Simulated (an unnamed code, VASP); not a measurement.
SrRh3: VASP beside the unnamed code

```xyz
4
Lattice="0.0000 3.2934 3.2934 3.2934 0.0000 3.2934 3.2934 3.2934 0.0000" Properties=species:S:1:pos:R:3 pbc="T T T"
Sr    3.2934    3.2934    3.2934
Rh    0.0000    0.0000    0.0000
Rh    1.6467    1.6467    1.6467
Rh    4.9401    4.9401    4.9401
```

Change from the starting cell: species swapped into the Mg3Cd type (Fm-3m, No. 225).

Alike in both runs: functional PBE; k mesh 12 × 12 × 12; occupations gaussian, width 0.1 eV; no spin polarisation.

The unnamed code relaxed the structure, and its values are those at the end. VASP's run is a single point on that final structure, the one shown.

|  | VASP | unnamed code |
| --- | --- | --- |
| version | VASP 6.6.1 | unnamed code |
| potentials or method | VASP PAW PBE potentials, release 64 (Sr_sv, Rh_pv) | scalar-relativistic, plane waves, PAW |
| plane-wave cutoff (eV) | 520 | 420 |
| valence electrons in the cell | 55 | 61 |

The unnamed code gave:

| Property | Result |
| --- | --- |
| gap on the k mesh at the Fermi level (eV) | none |
| pressure (GPa) | 0.0 |

Q: Estimate VASP's values.

A: gap on the k mesh at the Fermi level (eV): none; pressure (GPa): 0.5.

A gap of «none» marks a metal or a gap that the smearing closes. VASP's potentials hold 55 valence electrons a cell and the unnamed code's 61, so a difference there can come from the potentials and not from the codes.

Run times:

|  | VASP | unnamed code |
| --- | --- | --- |
| wall time | not given | 47 s |
| run on | 1 core | 1 thread |
| processor | Intel Xeon 6975P-C (Granite Rapids) | Arm Neoverse V1 |
| launch command | `mpirun -np 1 vasp_std > vasp.out` | `dft run input.yaml --threads 1 --pin off --max-ram 2048MiB --backend cpu --events-out ev --progress --plain --runs-dir out` |

Each run was timed once on a host shared with other jobs, which can slow it. The unnamed code's time covers its whole relaxation, of 4 steps. The unnamed code was a development build.
